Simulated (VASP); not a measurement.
# ScSi3C4: single point with PBE

The system is ScSi3C4.

```xyz
8
Lattice="4.5455 0.0000 0.0000 0.0000 4.5455 0.0000 0.0000 0.0000 4.5455" Properties=species:S:1:pos:R:3 pbc="T T T"
Sc    0.0000    0.0000    0.0000
Si    0.0000    2.2728    2.2728
Si    2.2728    0.0000    2.2728
Si    2.2728    2.2728    0.0000
C     1.2315    1.2315    1.2315
C     3.3141    3.3141    1.2315
C     1.2315    3.3141    3.3141
C     3.3141    1.2315    3.3141
```

The cell was generated, and may not be a known phase.

* Program: VASP 6.6.1
* Task: single point
* Functional: PBE
* Potentials or basis: VASP PAW PBE potentials, release 64 (Sc_sv, Si, C)
* Cutoff: 520 eV
* k mesh: 4 × 4 × 4
* Occupations: gaussian, width 0.1 eV
* Spin: no spin polarisation

```json
{"Pressure": "0.0 GPa", "Largest force": "0.065 eV/Å", "Band gap on the k mesh": "zero (an odd number of electrons rules out a gap without spin polarisation)"}
```

Forces on the atoms (eV/Å):
```
Sc   0.000  0.000  0.000
Si   0.000  0.000  0.000
Si   0.000  0.000  0.000
Si   0.000  0.000  0.000
C    0.038  0.038  0.038
C   -0.038 -0.038  0.038
C    0.038 -0.038 -0.038
C   -0.038  0.038 -0.038
```

Levels at points of the mesh, in eV from the Fermi level:
```tsv
k point	band 17	band 18	band 19	band 20	band 21	band 22	band 23	band 24
(0.00, 0.00, 0.00)	-2.19	-0.38	-0.38	-0.38	1.57	1.57	1.57	2.42
(0.50, 0.00, 0.00)	-2.46	-1.16	0.14	0.14	3.30	3.61	3.62	3.62
(0.50, 0.50, 0.00)	-1.47	-0.90	0.03	0.03	3.52	3.84	4.41	4.60
(0.50, 0.50, 0.50)	-1.32	-0.19	-0.19	-0.19	3.53	3.53	3.67	3.67
```

Wall time 14 s on 1 thread of Intel(R) Xeon(R) 6975P-C (Granite Rapids), with other jobs on the host, peak memory 0.21 GiB.

Caveat: an odd number of electrons without spin polarisation forces a metal; a magnetic or distorted state may lie lower.
